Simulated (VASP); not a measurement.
Here is a VASP 6.6.1 calculation.

Contents of INCAR:

```
  PREC = Accurate
  ENCUT = 400
  EDIFF = 1E-6
  ISMEAR = 0
  SIGMA = 0.01
  LREAL = F
  LASPH = T
  NELM = 120
  ALGO = Normal
  ISIF = 2
  LWAVE = F
  LCHARG = F
  LDIPOL = T
  IDIPOL = 3
  DIPOL = 0.5 0.5 0.500
  GGA = PE
  IVDW = 12
  NBANDS = 16
  GGA_COMPAT = F
  NELMDL = -8
```

File KPOINTS:

```
regular mesh
0
Gamma
  9 9 1
```

Contents of POSCAR:

```
InAs
1.0
    4.3420000000      0.0000000000      0.0000000000
   -2.1710000000      3.7602823032      0.0000000000
    0.0000000000      0.0000000000     28.0000000000
In As
1 1
Direct
    0.3333333333      0.6666666667      0.5051250000
    0.6666666667      0.3333333333      0.4948750000
```

Potentials or basis: VASP PAW PBE potentials, release 64 (In_d, As).

Run with:

```sh
$ cat potpaw_PBE.64/In_d/POTCAR potpaw_PBE.64/As/POTCAR > POTCAR
$ mpirun -np 1 vasp_std > vasp.out
```

(1) Predict the largest force.

(2) What does it give for the dispersion energy per atom?

Answers

(1) 0.368 eV/Å.

(2) -0.134 eV.

Timing: the PBE+D3(BJ) single point behind this (2 atoms in its input) needed 67 s of wall time on one MPI rank of Intel Xeon 6975P-C (Granite Rapids). The host was shared, so the time is rough.
